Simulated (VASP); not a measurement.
Crystal: HoGeF4.

```
Ho Ge F
1.0
     3.63607   -3.68305    0.00000
     3.63607    3.68305    0.00000
     0.00000    0.00000    3.41800
Ho Ge F
1 1 4
Direct
  0.50000 0.50000 0.50000
  0.00000 0.00000 0.00000
  0.19841 0.19841 0.50000
  0.80159 0.80159 0.50000
  0.69764 0.30236 0.00000
  0.30236 0.69764 0.00000
```

The cell was generated, and may not be a known phase.

| Item | Value |
| --- | --- |
| Program | VASP 6.6.1 |
| Task | relaxation of cell and atoms |
| Functional | PBE |
| Potentials or basis | VASP PAW PBE potentials, release 64 (Ho_3, Ge_d, F), 4f in core |
| Cutoff | 600 eV |
| k mesh | 4 × 4 × 6 |
| Occupations | gaussian, width 0.1 eV |
| Spin | no spin polarisation |

At the start: pressure 10.2 GPa; volume 15.26 Å³/atom.

Problem. How do energy, volume and symmetry change on relaxing?

Solution. Over 34 steps the energy falls by 199.5 meV/atom and the volume is 19.89 Å³/atom (+30.4 %); space group Cmmm (No. 65, to 0.1 Å) before and after.

Step by step:
```csv
step,energy change (eV),largest force (eV/Å),pressure (GPa),volume (Å³)
1,0.0000,0.8442,10.22,91.55
2,-0.5194,1.2167,-1.40,104.99
3,-0.5204,1.2301,-1.77,105.63
4,-0.6944,1.0065,-0.69,105.76
5,-0.7288,0.7760,0.21,105.82
6,-0.8523,0.2529,0.42,106.27
7,-0.8646,0.1237,0.69,106.46
8,-0.8647,0.1329,0.69,106.44
9,-0.8856,0.1202,-0.02,107.73
10,-0.8953,0.3763,-0.72,109.21
11,-0.9066,0.3898,-0.64,109.46
12,-0.9435,0.4272,-0.42,110.17
13,-1.0172,0.5404,-0.01,111.46
14,-1.0449,0.8247,0.88,113.55
15,-1.0623,0.6855,0.52,112.81
16,-1.1036,0.5416,0.63,113.84
17,-1.1319,0.4238,0.89,115.52
18,-1.1584,0.3557,0.51,116.58
19,-1.1865,0.1723,-0.32,119.22
20,-1.1866,0.1646,-0.36,119.34
21,-1.1889,0.0752,0.09,118.87
22,-1.1889,0.0750,0.12,118.84
23,-1.1896,0.0544,0.04,118.97
24,-1.1910,0.0172,-0.17,119.34
25,-1.1898,0.1424,-0.55,120.10
26,-1.1912,0.0434,-0.26,119.54
27,-1.1915,0.0430,-0.27,119.55
28,-1.1923,0.0418,-0.25,119.58
29,-1.1939,0.0434,-0.26,119.63
30,-1.1958,0.0635,-0.22,119.72
31,-1.1959,0.0812,-0.19,119.76
32,-1.1959,0.0746,-0.20,119.75
33,-1.1967,0.0336,-0.11,119.58
34,-1.1972,0.0223,0.02,119.36
```

Final structure:
```
CELL_PARAMETERS angstrom
3.80644 -4.49728 0.00000
3.80644 4.49728 0.00000
0.00000 0.00000 3.48615
ATOMIC_POSITIONS crystal
Ho 0.50000 0.50000 0.50000
Ge 0.00000 0.00000 0.00000
F 0.21390 0.21390 0.50000
F 0.78610 0.78610 0.50000
F 0.64637 0.35363 0.00000
F 0.35363 0.64637 0.00000
```

Caveat: the volume moved by over 15 % at a fixed basis, so the end points are rough; an odd number of electrons without spin polarisation forces a metal; a magnetic or distorted state may lie lower; the run has no spin polarisation.

Run time: the PBE cell relaxation behind this (6 atoms in its input) took 47 min on one MPI rank of Intel Xeon 6975P-C (Granite Rapids). Command: `mpirun -np 1 vasp_std > vasp.out`. The host was shared with other jobs.
